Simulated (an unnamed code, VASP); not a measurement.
## Two plane-wave programs on Zn5O

```
CELL_PARAMETERS angstrom
0.00000 3.37886 3.37886
3.37886 0.00000 3.37886
3.37886 3.37886 0.00000
ATOMIC_POSITIONS crystal
Zn 0.25000 0.25000 0.25000
Zn 0.12831 0.62390 0.62390
Zn 0.62390 0.62390 0.62390
Zn 0.62390 0.62390 0.12831
Zn 0.62390 0.12831 0.62390
O 0.00000 0.00000 0.00000
```

Change from the starting cell: species swapped into the DyCu5 type (F-43m, No. 216).

Alike in both runs: task relaxation of cell and atoms; functional PBE; k mesh 4 × 4 × 4; occupations gaussian, width 0.1 eV; collinear spin.

|  | VASP | unnamed code |
| --- | --- | --- |
| version | VASP 6.6.1 | unnamed code |
| potentials or method | VASP PAW PBE potentials, release 64 (Zn, O) | scalar-relativistic, plane waves, PAW |
| plane-wave cutoff (eV) | 600 | 420 |
| valence electrons in the cell | 66 | 66 |

|  | VASP | unnamed code | unnamed code less VASP |
| --- | --- | --- | --- |
| gap on the k mesh at the Fermi level, each at its own relaxed structure (eV) | none | none | - |
| net moment per atom (μB) | 0.00 | 0.24 | +0.238 |
| size of the moment on the site where the two differ most (μB) | 0.00 | 0.74 | +0.737 |
| relaxed volume (Å³/atom) | 15.03 | 14.95 | -0.077 |
| relaxed length of the cell vector where the two differ most in proportion (Å) | 5.034 | 5.025 | -0.0087 |

The net moments are unlike, so the other rows may belong to different states. Site moments also hang on the region over which each program counts them. A gap of «none» marks a metal or a gap that the smearing closes.

The k mesh is coarse, so the values compare programs but aren't converged. Noted on VASP's run: the volume moved by over 15 %.

How long it took:

- unnamed code: 59 s of wall time on 1 thread of an Intel Xeon at 2.5 GHz (Skylake/Cascade Lake), started by `dft run input.yaml --threads 1 --pin off --max-ram 2560MiB --backend cpu --events-out ev --progress --plain --runs-dir out`.

Each time is that of a single run on a shared host, so it is rough. The unnamed code's time covers its whole relaxation, of 5 steps. The unnamed code was a development build. These times show the scale of the cost.
